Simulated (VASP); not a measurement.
Input of a VASP 6.6.1 run:

INCAR

```
SYSTEM = RuW2
ALGO = Normal
EDIFF = 1E-6
ENCUT = 500
GGA = PE
GGA_COMPAT = .FALSE.
ISIF = 2
ISMEAR = 0
LASPH = .TRUE.
LCHARG = .TRUE.
LELF = .TRUE.
LREAL = .FALSE.
LVHAR = .TRUE.
LWAVE = .FALSE.
NBANDS = 28
NELM = 120
PREC = Accurate
SIGMA = 0.2
```

File KPOINTS:

```
k-points
0
G
  7 7 7
  0 0 0
```

The input POSCAR:

```
RuW2
1.0
   -2.1275224027      2.1275224027      2.9927148025
    2.1275224027     -2.1275224027      2.9927148025
    2.1275224027      2.1275224027     -2.9927148025
Ru W
1 2
Direct
    0.0000000000      0.0000000000      0.0000000000
    0.2500000000      0.7500000000      0.5000000000
    0.7500000000      0.2500000000      0.5000000000
```

Potentials or basis: VASP PAW PBE potentials, release 64 (Ru_pv, W_sv).

Command:

```console
$ cat potpaw_PBE.64/Ru_pv/POTCAR potpaw_PBE.64/W_sv/POTCAR > POTCAR
$ mpirun -np 1 vasp_std > vasp.out
```

Q: Estimate the pressure.

A: 0.4 GPa.

Q: What does it give for the band gap on the k mesh?

A: Zero (bands 21 and 22 overlap by 1.35 eV).

Stress tensor (GPa, compression positive):
```
0.22 0.00 0.00
0.00 0.22 0.00
0.00 0.00 0.63
```

Caveat: spin-orbit coupling is left out, which moves the levels of the heavy elements.

The PBE single point behind this (3 atoms in its input) took 38 s on one MPI rank of Intel Xeon 8481C. The host was shared with other jobs, which can slow a run.
